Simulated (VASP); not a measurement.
# ZrSeS (P3m1) in VASP: a series of runs

ZrSeS is run at these levels: LDA; tasks: single point.

Everything below comes from runs of VASP 6.6.1. Logs are shortened: lines on timing, memory, paths and dates and some standing lists are left out, and cuts for length are marked.

## 1. The cell of the first run

The structure is trigonal, space group P3m1 (No. 156). Conventional cell: a = 3.725 Å, b = 3.725 Å, c = 6.193 Å, α = 90.00°, β = 90.00°, γ = 120.00°. Zr (site symmetry 3m) has 3 S at 2.55 Å and 3 Se at 2.68 Å within 3.4 Å. Se (site symmetry 3m) has 3 Zr at 2.68 Å within 3.5 Å. S (site symmetry 3m) has 3 Zr at 2.55 Å within 3.4 Å.

## 2. Single point, LDA

File INCAR:

```
SYSTEM = ZrSeS
ALGO = Normal
EDIFF = 1E-6
ENCUT = 500
GGA = CA
GGA_COMPAT = .FALSE.
ISIF = 2
ISMEAR = 0
LASPH = .TRUE.
LCHARG = .FALSE.
LREAL = .FALSE.
LWAVE = .FALSE.
NBANDS = 19
NELM = 120
PREC = Accurate
SIGMA = 0.01
```

File KPOINTS:

```
k-points
0
G
  5 5 3
  0 0 0
```

File POSCAR:

```
ZrSeS
1.0
    3.7248552953      0.0000000000      0.0000000000
   -1.8624276477      3.2258192627      0.0000000000
    0.0000000000      0.0000000000      6.1929753029
Zr Se S
1 1 1
Direct
    0.6666666667      0.3333333333      0.0125100000
    0.3333333333      0.6666666667      0.7533780000
    0.0000000000      0.0000000000      0.2341120000
```

Potentials or basis: VASP PAW LDA potentials, release 64 (Zr_sv, Se, S).

Run with:

```
$ cat potpaw_LDA.64/Zr_sv/POTCAR potpaw_LDA.64/Se/POTCAR potpaw_LDA.64/S/POTCAR > POTCAR
$ mpirun -np 1 vasp_std > vasp.out
```

OUTCAR:

```text
SYSTEM = ZrSeS
   EDIFF = 1E-6
   ENCUT = 500
   GGA = CA
   ISIF = 2
   ISMEAR = 0
   LASPH = .TRUE.
   LREAL = .FALSE.
   NELM = 120
   PREC = Accurate

 ion  position               nearest neighbor table
   1  0.667  0.333  0.013-   3 2.55   3 2.55   3 2.55   2 2.68   2 2.68   2 2.68
   2  0.333  0.667  0.753-   1 2.68   1 2.68   1 2.68
   3  0.000  0.000  0.234-   1 2.55   1 2.55   1 2.55

  LATTYP: Found a hexagonal cell.
 ALAT       =     3.7248552953
 C/A-ratio  =     1.6626082927

  Lattice vectors:

 A1 = (   3.7248552953,   0.0000000000,   0.0000000000)
 A2 = (  -1.8624276477,   3.2258192627,   0.0000000000)
 A3 = (   0.0000000000,   0.0000000000,   6.1929753029)

Analysis of symmetry for initial positions (statically):
=====================================================================
 Subroutine PRICEL returns:
 Original cell was already a primitive cell.

 Routine SETGRP: Setting up the symmetry group for a
 hexagonal supercell.

 Subroutine GETGRP returns: Found  6 space group operations
 (whereof  6 operations were pure point group operations)
 out of a pool of 24 trial point group operations.

The static configuration has the point symmetry C_3v.

Analysis of symmetry for dynamics (positions and initial velocities):
=====================================================================
 Subroutine PRICEL returns:
 Original cell was already a primitive cell.

 Routine SETGRP: Setting up the symmetry group for a
 hexagonal supercell.

 Subroutine GETGRP returns: Found  6 space group operations
 (whereof  6 operations were pure point group operations)
 out of a pool of 24 trial point group operations.

The dynamic configuration has the point symmetry C_3v.

 Subroutine INISYM returns: Found  6 space group operations
 (whereof  6 operations are pure point group operations),
 and found     1 'primitive' translations

----------------------------------------------------------------------------------------

                                     Primitive cell

  volume of cell :      74.4130

  direct lattice vectors                    reciprocal lattice vectors
     3.724855295  0.000000000  0.000000000     0.268466805  0.154999384  0.000000000
    -1.862427648  3.225819263  0.000000000     0.000000000  0.309998769  0.000000000
     0.000000000  0.000000000  6.192975303     0.000000000  0.000000000  0.161473274

  length of vectors
     3.724855295  3.724855253  6.192975303     0.309998765  0.309998769  0.161473274

  position of ions in fractional coordinates (direct lattice)
     0.666666667  0.333333333  0.012510000
     0.333333333  0.666666667  0.753378000
     0.000000000  0.000000000  0.234112000

  ion indices of the primitive-cell ions
   primitive index   ion index
                 1           1
                 2           2
                 3           3

----------------------------------------------------------------------------------------

 KPOINTS: k-points

Automatic generation of k-mesh.
 Grid dimensions read from file:
 generate k-points for:    5    5    3

 Generating k-lattice:

  Cartesian coordinates                     Fractional coordinates (reciprocal lattice)
     0.053693361  0.030999877  0.000000000     0.200000000 -0.000000000  0.000000000
     0.000000000  0.061999754  0.000000000     0.000000000  0.200000000  0.000000000
     0.000000000  0.000000000  0.053824425     0.000000000  0.000000000  0.333333333

  Length of vectors
     0.061999753  0.061999754  0.053824425

  Shift w.r.t. Gamma in fractional coordinates (k-lattice)
     0.000000000  0.000000000  0.000000000

 Subroutine IBZKPT returns following result:
 ===========================================

 Found     12 irreducible k-points:

 Following reciprocal coordinates:
            Coordinates               Weight
  0.000000  0.000000  0.000000      1.000000
  0.200000 -0.000000  0.000000      6.000000
  0.400000 -0.000000  0.000000      6.000000
  0.200000  0.200000  0.000000      6.000000
  0.400000  0.200000  0.000000      6.000000
  0.000000  0.000000  0.333333      2.000000
  0.200000 -0.000000  0.333333      6.000000
  0.000000  0.200000  0.333333      6.000000
  0.400000 -0.000000  0.333333      6.000000
  0.000000  0.400000  0.333333      6.000000
  0.200000  0.200000  0.333333     12.000000
  0.400000  0.200000  0.333333     12.000000
   k-points           NKPTS =     12   k-points in BZ     NKDIM =     12   number of bands    NBANDS=     19
   number of dos      NEDOS =    301   number of ions     NIONS =      3
   total plane-waves  NPLWV =  37632
   dimension x,y,z NGX =    28 NGY =   28 NGZ =   48
   dimension x,y,z NGXF=    56 NGYF=   56 NGZF=   96
   ions per type =               1   1   1
   NGX,Y,Z   is equivalent  to a cutoff of  12.50, 12.50, 12.89 a.u.
   NGXF,Y,Z  is equivalent  to a cutoff of  24.99, 24.99, 25.77 a.u.
 SYSTEM =  ZrSeS
   PREC   = accura    normal or accurate (medium, high low for compatibility)
   ISTART =      0    job   : 0-new  1-cont  2-samecut
   ICHARG =      2    charge: 1-file 2-atom 10-const
   ISPIN  =      1    spin polarized calculation?
   LNONCOLLINEAR =      F non collinear calculations
   LSORBIT =      F    spin-orbit coupling
   LASPH  =      T    aspherical Exc in radial PAW
   ENCUT  =  500.0 eV  36.75 Ry    6.06 a.u.   6.79  6.79 11.29*2*pi/ulx,y,z
   NELM   =    120;   NELMIN=  2; NELMDL= -5     # of ELM steps
   EDIFF  = 0.1E-05   stopping-criterion for ELM
   LREAL  =      F    real-space projection
   EDIFFG = 0.1E-04   stopping-criterion for IOM
   NSW    =      0    number of steps for IOM
   IBRION =     -1    ionic relax: 0-MD 1-quasi-New 2-CG
   NFREE  =      0    steps in history (QN), initial steepest desc. (CG)
   ISIF   =      2    stress and relaxation
   ISYM   =      2    0-nonsym 1-usesym 2-fastsym
   POTIM  = 0.5000    time-step for ionic-motion
   TEBEG  =    0.0;   TEEND  =   0.0 temperature during run
   PSTRESS=    0.0 pullay stress
   NELECT =      24.0000    total number of electrons
   NUPDOWN=      -1.0000    fix difference up-down
   EMIN   =  10.00;   EMAX   =-10.00  energy-range for DOS
   EFERMI =   0.00;   METHOD = LEGACY
   ISMEAR =     0;   SIGMA  =   0.01  broadening in eV -4-tet -1-fermi 0-gaus
   EFERMI_NEDOS =   21; number of points for ismear=-14 and -15
   IALGO  =     38    algorithm
   IMIX   =      4    mixing-type and parameters
     AMIX     =   0.40;   BMIX     =  1.00
     AMIX_MAG =   1.60;   BMIX_MAG =  1.00
  volume/ion in A,a.u.               =      24.80       167.39
  Fermi-wavevector in a.u.,A,eV,Ry     =   1.122696  2.121588 17.149424  1.260447
  Thomas-Fermi vector in A             =   2.259358
   LORBIT       =      0    0 simple, 1 ext, 2 COOP (PROOUT), +10 PAW based schemes
   GGA     = CA    functional components
   LHFCALC =     F    Hartree Fock is set to
   AEXX    =    0.0000 exact exchange contribution
   IVDW    =     0    specifies the selected vdW correction
   LEPSILON=     F    determine dielectric tensor
   LRPA    =     F    only Hartree local field effects (RPA)
 non-spin polarized calculation
 Gauss-broadening in eV      SIGMA  =   0.01
  energy-cutoff  :      500.00
  volume of cell :       74.41
 maximum number of plane-waves:      1900
 NGX is ok and might be reduce to    28
   NGX = 13   NGY = 13   NGZ = 23

 number of electron      24.0000000 magnetization

 Free energy of the ion-electron system (eV)
  ---------------------------------------------------
  ext. energy  EPLUGINS =         0.00000000
  ---------------------------------------------------
  free energy    TOTEN  =       -22.43074924 eV

  energy without entropy =      -22.43074924  energy(sigma->0) =      -22.43074924

 E-fermi :   4.2185     XC(G=0):  -9.6976

 val. band max:        4.1327693705   @ k =   0.0000   0.0000   0.0000
 cond. band min:       4.7422977248   @ k =   0.0000   0.4000   0.3333
 fundamental gap:      0.6095283543
 Fermi energy:         4.2185114213

 k-point     1 :       0.0000    0.0000    0.0000
  band No.  band energies     occupation
      1     -44.8637      2.00000
      2     -23.0868      2.00000
      3     -22.9502      2.00000
      4     -22.9502      2.00000
      5      -8.8641      2.00000
      6      -7.5431      2.00000
[... 11 lines left out ...]
     18       8.9466      0.00000
     19       9.5550      0.00000

 k-point     2 :       0.2000   -0.0000    0.0000
  band No.  band energies     occupation
      1     -44.8581      2.00000
      2     -23.0690      2.00000
      3     -23.0317      2.00000
      4     -22.9678      2.00000
      5      -8.4971      2.00000
      6      -7.5980      2.00000
[... 11 lines left out ...]
     18      10.5363      0.00000
     19      11.4588      0.00000

 k-point     3 :       0.4000   -0.0000    0.0000
  band No.  band energies     occupation
      1     -44.8490      2.00000
      2     -23.1621      2.00000
      3     -23.0381      2.00000
      4     -22.9960      2.00000
      5      -7.9227      2.00000
      6      -7.5752      2.00000
[... 11 lines left out ...]
     18      10.7142      0.00000
     19      11.2889      0.00000

 k-point     4 :       0.2000    0.2000    0.0000
  band No.  band energies     occupation
      1     -44.8507      2.00000
      2     -23.1156      2.00000
      3     -23.0455      2.00000
      4     -23.0117      2.00000
      5      -7.9698      2.00000
      6      -7.6566      2.00000
[... 11 lines left out ...]
     18      11.5802      0.00000
     19      12.3750      0.00000

 k-point     5 :       0.4000    0.2000    0.0000
  band No.  band energies     occupation
      1     -44.8462      2.00000
      2     -23.1546      2.00000
      3     -23.0525      2.00000
      4     -23.0294      2.00000
      5      -7.7412      2.00000
      6      -7.5455      2.00000
[... 11 lines left out ...]
     18      11.2134      0.00000
     19      12.0404      0.00000

 k-point     6 :       0.0000    0.0000    0.3333
  band No.  band energies     occupation
      1     -44.8637      2.00000
      2     -23.0870      2.00000
      3     -22.9502      2.00000
      4     -22.9502      2.00000
      5      -8.7269      2.00000
      6      -7.7541      2.00000
[... 11 lines left out ...]
     18       9.6254      0.00000
     19      10.3687      0.00000

 k-point     7 :       0.2000   -0.0000    0.3333
  band No.  band energies     occupation
      1     -44.8581      2.00000
      2     -23.0692      2.00000
      3     -23.0317      2.00000
      4     -22.9678      2.00000
      5      -8.3622      2.00000
      6      -7.7736      2.00000
[... 11 lines left out ...]
     18      11.0766      0.00000
     19      11.7320      0.00000

 k-point     8 :       0.0000    0.2000    0.3333
  band No.  band energies     occupation
      1     -44.8581      2.00000
      2     -23.0692      2.00000
      3     -23.0317      2.00000
      4     -22.9678      2.00000
      5      -8.3846      2.00000
      6      -7.7435      2.00000
[... 11 lines left out ...]
     18      10.9355      0.00000
     19      11.5869      0.00000

 k-point     9 :       0.4000   -0.0000    0.3333
  band No.  band energies     occupation
      1     -44.8490      2.00000
      2     -23.1620      2.00000
      3     -23.0382      2.00000
      4     -22.9960      2.00000
      5      -7.9043      2.00000
      6      -7.5936      2.00000
[... 11 lines left out ...]
     18       9.9636      0.00000
     19      11.2612      0.00000

 k-point    10 :       0.0000    0.4000    0.3333
  band No.  band energies     occupation
      1     -44.8490      2.00000
      2     -23.1620      2.00000
      3     -23.0382      2.00000
      4     -22.9960      2.00000
      5      -7.9800      2.00000
      6      -7.5010      2.00000
[... 11 lines left out ...]
     18       9.9013      0.00000
     19      10.5709      0.00000

 k-point    11 :       0.2000    0.2000    0.3333
  band No.  band energies     occupation
      1     -44.8507      2.00000
      2     -23.1156      2.00000
      3     -23.0456      2.00000
      4     -23.0117      2.00000
      5      -7.8946      2.00000
      6      -7.7348      2.00000
[... 11 lines left out ...]
     18      11.5579      0.00000
     19      12.2084      0.00000

 k-point    12 :       0.4000    0.2000    0.3333
  band No.  band energies     occupation
      1     -44.8461      2.00000
      2     -23.1545      2.00000
      3     -23.0525      2.00000
      4     -23.0294      2.00000
      5      -7.7770      2.00000
      6      -7.5069      2.00000
[... 11 lines left out ...]
     18      10.8742      0.00000
     19      11.7397      0.00000

------------------------ aborting loop because EDIFF is reached ----------------------------------------

  FORCE on cell =-STRESS in cart. coord.  units (eV):
  Direction    XX          YY          ZZ          XY          YZ          ZX
  --------------------------------------------------------------------------------------
  -------------------------------------------------------------------------------------
  Total       -1.2999209     -1.2999209     -0.9169414      0.0000000      0.0000000     -0.0000000
  in kB      -27.9884429    -27.9884421    -19.7425558      0.0000000      0.0000000     -0.0000000
  external PRESSURE =     -25.2398136 kB  Pullay stress =       0.0000000 kB

 VOLUME and BASIS-vectors are now :
 -----------------------------------------------------------------------------
  energy-cutoff  :      500.00
  volume of cell :       74.41
      direct lattice vectors                 reciprocal lattice vectors
     3.724855295  0.000000000  0.000000000     0.268466805  0.154999384  0.000000000
    -1.862427648  3.225819263  0.000000000     0.000000000  0.309998769  0.000000000
     0.000000000  0.000000000  6.192975303     0.000000000  0.000000000  0.161473274

 POSITION                                       TOTAL-FORCE (eV/Angst)
 -----------------------------------------------------------------------------------
      1.86243      1.07527      0.07747         0.000000     -0.000000      0.074477
     -0.00000      2.15055      4.66565        -0.000000      0.000000      0.030188
      0.00000      0.00000      1.44985         0.000000     -0.000000     -0.104665
 -----------------------------------------------------------------------------------
    total drift:                               -0.000000      0.000000      0.000337

  FREE ENERGIE OF THE ION-ELECTRON SYSTEM (eV)
  ---------------------------------------------------
  free  energy   TOTEN  =       -22.4307492441 eV

  energy  without entropy=      -22.4307492441  energy(sigma->0) =      -22.43074924
```

Wall time 6.2 s (1 thread of Intel Xeon 6975P-C (Granite Rapids), shared host); peak memory 0.16 GiB.

What came out:

```yaml
Free_energy: -22.4307 eV
Pressure: -2.5 GPa
Largest_force: 0.105 eV/Å
Band_gap_on_the_k_mesh: 0.61 eV, indirect (least direct gap 1.14 eV)
```

Forces on the atoms (eV/Å):
```
Zr   0.000  0.000  0.074
Se   0.000  0.000  0.030
S    0.000  0.000 -0.105
```

Levels at points of the mesh, in eV from the valence-band top:
| k point | band 8 | band 9 | band 10 | band 11 | band 12 | band 13 | band 14 | band 15 | band 16 | band 17 |
| --- | --- | --- | --- | --- | --- | --- | --- | --- | --- | --- |
| (0.00, 0.00, 0.00) | -2.98 | -2.98 | -0.23 | 0.00 | 0.00 | 1.14 | 1.14 | 1.85 | 4.66 | 4.66 |

A k mesh can miss the band edges.

[end of part 1 of 2]
